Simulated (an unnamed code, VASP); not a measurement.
Cd3Se2: VASP beside the unnamed code

```
CELL_PARAMETERS angstrom
4.46920 0.00000 0.00000
-2.23460 3.87044 0.00000
0.00000 0.00000 9.48340
ATOMIC_POSITIONS crystal
Cd 0.00000 0.00000 0.00000
Cd 0.33333 0.66667 0.61588
Cd 0.66667 0.33333 0.38412
Se 0.33333 0.66667 0.31103
Se 0.66667 0.33333 0.68897
```

Alike in both runs: functional PBE; k mesh 6 × 6 × 4; occupations gaussian, width 0.1 eV; no spin polarisation.

The unnamed code relaxed the structure, and its values are those at the end. VASP's run is a single point on that final structure, the one shown.

|  | VASP | unnamed code |
| --- | --- | --- |
| version | VASP 6.6.1 | unnamed code |
| potentials or method | VASP PAW PBE potentials, release 64 (Cd, Se) | scalar-relativistic, plane waves, PAW |
| plane-wave cutoff (eV) | 520 | 420 |
| valence electrons in the cell | 48 | 92 |

```tsv
	VASP	unnamed code	unnamed code less VASP
gap on the k mesh at the Fermi level (eV)	0.17	0.17	+0.001
least direct gap on the mesh (eV)	0.33	0.33	+0.004
pressure (GPa)	0.3	0.2	-0.19
rms of the force components (eV/Å)	0.023	0.009	-0.0140
```

VASP's potentials hold 48 valence electrons a cell and the unnamed code's 92, so a difference there can come from the potentials and not from the codes.

Cost of the runs:

- unnamed code: 124 s of wall time on 1 thread of an Arm Neoverse V2, started by `dft run input.yaml --threads 1 --pin off --max-ram 2560MiB --backend cpu --events-out ev --progress --plain --runs-dir out`.

Each time is that of a single run on a shared host, so it is rough. The unnamed code's time covers its whole relaxation, of 12 steps. The unnamed code was a development build.
